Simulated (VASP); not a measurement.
# Pr2B (P6/mmm) in VASP: single point with PBE

Aim: the single point of Pr2B with PBE.

Everything below comes from runs of VASP 6.6.1. Logs are shortened: lines on timing, memory, paths and dates and some standing lists are left out, and cuts for length are marked.

## 1. The cell of the first run

Symmetry: P6/mmm, No. 191, hexagonal system. Conventional cell: a = 7.031 Å, b = 7.031 Å, c = 3.750 Å, α = 90.00°, β = 90.00°, γ = 120.00°. Within 3.6 Å of Pr (site symmetry mmm) lie 4 B at 2.76 Å and 4 Pr at 3.52 Å. Pr (site symmetry 6/mmm) has 14 Pr at 3.75 to 3.98 Å and 6 B at 4.06 Å within 4.9 Å. Within 3.6 Å of B (site symmetry -6m2) lie 6 Pr at 2.76 Å.

The cell was generated, and may not be a known phase.

## 2. Single point, PBE

Input file INCAR:

```
SYSTEM = Pr2B
PREC = Accurate ; ENCUT = 500
EDIFF = 1E-6 ; ISMEAR = 0
SIGMA = 0.1 ; LREAL = .False.
LASPH = .True. ; NELM = 200
ALGO = Normal ; ISIF = 2
LWAVE = .False. ; LCHARG = .True.
GGA = PE ; LELF = .True.
LVHAR = .True. ; NBANDS = 34
GGA_COMPAT = .False. ; LMAXMIX = 6
```

Input file KPOINTS:

```
regular mesh
0
Gamma
  6 6 8
  0 0 0
```

Input file POSCAR:

```
Pr2B
1.0
    7.0307000910      0.0000000000      0.0000000000
   -3.5153500455      6.0887648852      0.0000000000
    0.0000000000      0.0000000000      3.7503220027
Pr B
4 2
Direct
    0.0000000000      0.5000000000      0.5000000000
    0.5000000000      0.0000000000      0.5000000000
    0.5000000000      0.5000000000      0.5000000000
    0.0000000000      0.0000000000      0.0000000000
    0.6666666667      0.3333333333      0.0000000000
    0.3333333333      0.6666666667      0.0000000000
```

Potentials or basis: VASP PAW PBE potentials, release 64 (Pr_3, B), 4f in core.

The run is started by

```sh
$ cat potpaw_PBE.64/Pr_3/POTCAR potpaw_PBE.64/B/POTCAR > POTCAR
$ mpirun -np 1 vasp_std > vasp.out
```

OUTCAR:

```text
SYSTEM = Pr2B
   PREC = Accurate
   ENCUT = 500
   EDIFF = 1E-6
   ISMEAR = 0
   LREAL = .False.
   LASPH = .True.
   NELM = 200
   ISIF = 2
   GGA = PE

 ion  position               nearest neighbor table
   1  0.000  0.500  0.500-   5 2.76   6 2.76   5 2.76   6 2.76   3 3.52   3 3.52   2 3.52   2 3.52

   2  0.500  0.000  0.500-   5 2.76   6 2.76   5 2.76   6 2.76   1 3.52   3 3.52   3 3.52   1 3.52

   3  0.500  0.500  0.500-   5 2.76   6 2.76   5 2.76   6 2.76   1 3.52   1 3.52   2 3.52   2 3.52

   4  0.000  0.000  0.000-
   5  0.667  0.333  0.000-   1 2.76   1 2.76   2 2.76   2 2.76   3 2.76   3 2.76
   6  0.333  0.667  0.000-   1 2.76   1 2.76   2 2.76   2 2.76   3 2.76   3 2.76

  LATTYP: Found a hexagonal cell.
 ALAT       =     7.0307000910
 C/A-ratio  =     0.5334208477

  Lattice vectors:

 A1 = (   7.0307000910,   0.0000000000,   0.0000000000)
 A2 = (  -3.5153500455,   6.0887648852,   0.0000000000)
 A3 = (   0.0000000000,   0.0000000000,   3.7503220027)

Analysis of symmetry for initial positions (statically):
=====================================================================
 Subroutine PRICEL returns:
 Original cell was already a primitive cell.

 Routine SETGRP: Setting up the symmetry group for a
 hexagonal supercell.

 Subroutine GETGRP returns: Found 24 space group operations
 (whereof 24 operations were pure point group operations)
 out of a pool of 24 trial point group operations.

The static configuration has the point symmetry D_6h.

Analysis of symmetry for dynamics (positions and initial velocities):
=====================================================================
 Subroutine PRICEL returns:
 Original cell was already a primitive cell.

 Routine SETGRP: Setting up the symmetry group for a
 hexagonal supercell.

 Subroutine GETGRP returns: Found 24 space group operations
 (whereof 24 operations were pure point group operations)
 out of a pool of 24 trial point group operations.

The dynamic configuration has the point symmetry D_6h.

 Subroutine INISYM returns: Found 24 space group operations
 (whereof 24 operations are pure point group operations),
 and found     1 'primitive' translations

----------------------------------------------------------------------------------------

                                     Primitive cell

[... 94 lines left out ...]
   LSORBIT =      F    spin-orbit coupling
   LASPH  =      T    aspherical Exc in radial PAW
   ENCUT  =  500.0 eV  36.75 Ry    6.06 a.u.  12.82 12.82  6.84*2*pi/ulx,y,z
   NELM   =    200;   NELMIN=  2; NELMDL= -5     # of ELM steps
   EDIFF  = 0.1E-05   stopping-criterion for ELM
   LREAL  =      F    real-space projection
   EDIFFG = 0.1E-04   stopping-criterion for IOM
   NSW    =      0    number of steps for IOM
   IBRION =     -1    ionic relax: 0-MD 1-quasi-New 2-CG
   NFREE  =      0    steps in history (QN), initial steepest desc. (CG)
   ISIF   =      2    stress and relaxation
   ISYM   =      2    0-nonsym 1-usesym 2-fastsym
   POTIM  = 0.5000    time-step for ionic-motion
   TEBEG  =    0.0;   TEEND  =   0.0 temperature during run
   PSTRESS=    0.0 pullay stress
   NELECT =      50.0000    total number of electrons
   NUPDOWN=      -1.0000    fix difference up-down
   EMIN   =  10.00;   EMAX   =-10.00  energy-range for DOS
   EFERMI =   0.00;   METHOD = LEGACY
   ISMEAR =     0;   SIGMA  =   0.10  broadening in eV -4-tet -1-fermi 0-gaus
   EFERMI_NEDOS =   21; number of points for ismear=-14 and -15
   IALGO  =     38    algorithm
   IMIX   =      4    mixing-type and parameters
     AMIX     =   0.40;   BMIX     =  1.00
     AMIX_MAG =   1.60;   BMIX_MAG =  1.00
  volume/ion in A,a.u.               =      26.76       180.57
  Fermi-wavevector in a.u.,A,eV,Ry     =   1.109684  2.096999 16.754200  1.231399
  Thomas-Fermi vector in A             =   2.246227
   LORBIT       =      0    0 simple, 1 ext, 2 COOP (PROOUT), +10 PAW based schemes
   GGA     = PE    functional components
   LHFCALC =     F    Hartree Fock is set to
   AEXX    =    0.0000 exact exchange contribution
   IVDW    =     0    specifies the selected vdW correction
   LEPSILON=     F    determine dielectric tensor
   LRPA    =     F    only Hartree local field effects (RPA)
 non-spin polarized calculation
 Gauss-broadening in eV      SIGMA  =   0.10
  energy-cutoff  :      500.00
  volume of cell :      160.54
 maximum number of plane-waves:      4116
 NGX is ok and might be reduce to    54
   NGX = 25   NGY = 25   NGZ = 13

 number of electron      50.0000001 magnetization

 Free energy of the ion-electron system (eV)
  ---------------------------------------------------
  ext. energy  EPLUGINS =         0.00000000
  ---------------------------------------------------
  free energy    TOTEN  =       -31.00783295 eV

  energy without entropy =      -30.98247408  energy(sigma->0) =      -30.99515352

 E-fermi :   3.4326     XC(G=0):  -9.7810

 val. band max:        3.4279322670   @ k =   0.1667   0.0000   0.5000
 cond. band min:       3.4341563189   @ k =   0.5000   0.0000   0.0000
 fundamental gap:      0.0062240519
 Fermi energy:         3.4325891424

 k-point     1 :       0.0000    0.0000    0.0000
  band No.  band energies     occupation
      1     -33.3891      2.00000
      2     -32.3838      2.00000
      3     -32.2538      2.00000
      4     -32.2538      2.00000
      5     -15.4412      2.00000
      6     -15.4412      2.00000
[... 877 lines left out ...]
     33       5.9660      0.00000
     34       6.6757      0.00000

 [... further k-points ...]
[... 5 lines left out ...]
  --------------------------------------------------------------------------------------
  -------------------------------------------------------------------------------------
  Total        0.0340811      0.0340811      0.0353655      0.0000000      0.0000000      0.0000000
  in kB        0.3401162      0.3401162      0.3529341      0.0000000      0.0000000      0.0000000
  external PRESSURE =       0.3443888 kB  Pullay stress =       0.0000000 kB

 VOLUME and BASIS-vectors are now :
 -----------------------------------------------------------------------------
  energy-cutoff  :      500.00
  volume of cell :      160.54
      direct lattice vectors                 reciprocal lattice vectors
     7.030700091  0.000000000  0.000000000     0.142233346  0.082118461  0.000000000
    -3.515350045  6.088764885  0.000000000     0.000000000  0.164236921  0.000000000
     0.000000000  0.000000000  3.750322003     0.000000000  0.000000000  0.266643771

 POSITION                                       TOTAL-FORCE (eV/Angst)
 -----------------------------------------------------------------------------------
     -1.75768      3.04438      1.87516        -0.000000      0.000000      0.000000
      3.51535      0.00000      1.87516        -0.000000      0.000000      0.000000
      1.75768      3.04438      1.87516        -0.000000      0.000000      0.000000
      0.00000      0.00000      0.00000        -0.000000      0.000000      0.000000
      3.51535      2.02959      0.00000         0.000000      0.000000      0.000000
     -0.00000      4.05918      0.00000        -0.000000      0.000000     -0.000000
 -----------------------------------------------------------------------------------
    total drift:                                0.000000      0.000000      0.000000

  FREE ENERGIE OF THE ION-ELECTRON SYSTEM (eV)
  ---------------------------------------------------
  free  energy   TOTEN  =       -31.0078329511 eV

  energy  without entropy=      -30.9824740814  energy(sigma->0) =      -30.99515352
```

OSZICAR:

```text
N       E                     dE             d eps       ncg     rms          rms(c)
DAV:   1     0.383757704164E+03    0.38376E+03   -0.22734E+04  2380   0.131E+03
DAV:   2    -0.704895499217E+01   -0.39081E+03   -0.37724E+03  2734   0.326E+02
DAV:   3    -0.349083917418E+02   -0.27859E+02   -0.27422E+02  3818   0.684E+01
DAV:   4    -0.361643901532E+02   -0.12560E+01   -0.12524E+01  3472   0.136E+01
DAV:   5    -0.362078376444E+02   -0.43447E-01   -0.43438E-01  3506   0.223E+00    0.125E+01
DAV:   6    -0.321705960775E+02    0.40372E+01   -0.28816E+01  2974   0.160E+01    0.729E+00
DAV:   7    -0.311732066131E+02    0.99739E+00   -0.77457E+00  3076   0.672E+00    0.376E+00
DAV:   8    -0.310227788470E+02    0.15043E+00   -0.62102E-01  3322   0.350E+00    0.181E+00
DAV:   9    -0.310138350237E+02    0.89438E-02   -0.15785E-01  3524   0.147E+00    0.461E-01
DAV:  10    -0.310076405570E+02    0.61945E-02   -0.25618E-02  3046   0.553E-01    0.194E-01
DAV:  11    -0.310082715047E+02   -0.63095E-03   -0.67669E-03  3322   0.261E-01    0.937E-02
DAV:  12    -0.310078979699E+02    0.37353E-03   -0.14995E-03  3036   0.145E-01    0.371E-02
DAV:  13    -0.310078371209E+02    0.60849E-04   -0.32506E-04  3160   0.582E-02    0.110E-02
DAV:  14    -0.310078337909E+02    0.33300E-05   -0.35645E-05  3234   0.185E-02    0.542E-03
DAV:  15    -0.310078329511E+02    0.83986E-06   -0.24243E-06  2298   0.733E-03
   1 F= -.31007833E+02 E0= -.30995154E+02  d E =-.253589E-01
```

stdout:

```text
POSCAR found type information on POSCAR PrB
 POSCAR found :  2 types and       6 ions
 scaLAPACK will be used
 LDA part: xc-table for (Slater+PW92), standard interpolation
 POSCAR, INCAR and KPOINTS ok, starting setup
 FFT: planning ... GRIDC
 FFT: planning ... GRID_SOFT
 FFT: planning ... GRID
 WAVECAR not read
 entering main loop
```

Wall time 2.4 min (1 thread of Intel Xeon 6975P-C (Granite Rapids), shared host); peak memory 0.34 GiB.

What came out:

```yaml
Free_energy: -31.0078 eV
Pressure: 0.0 GPa
Band_gap_on_the_k_mesh: zero (bands 25 and 26 overlap by 1.08 eV)
```

Caveat: spin-orbit coupling is left out, which moves the levels of the heavy elements; the 4f electrons are frozen in the core, so they carry no moment and show no levels.
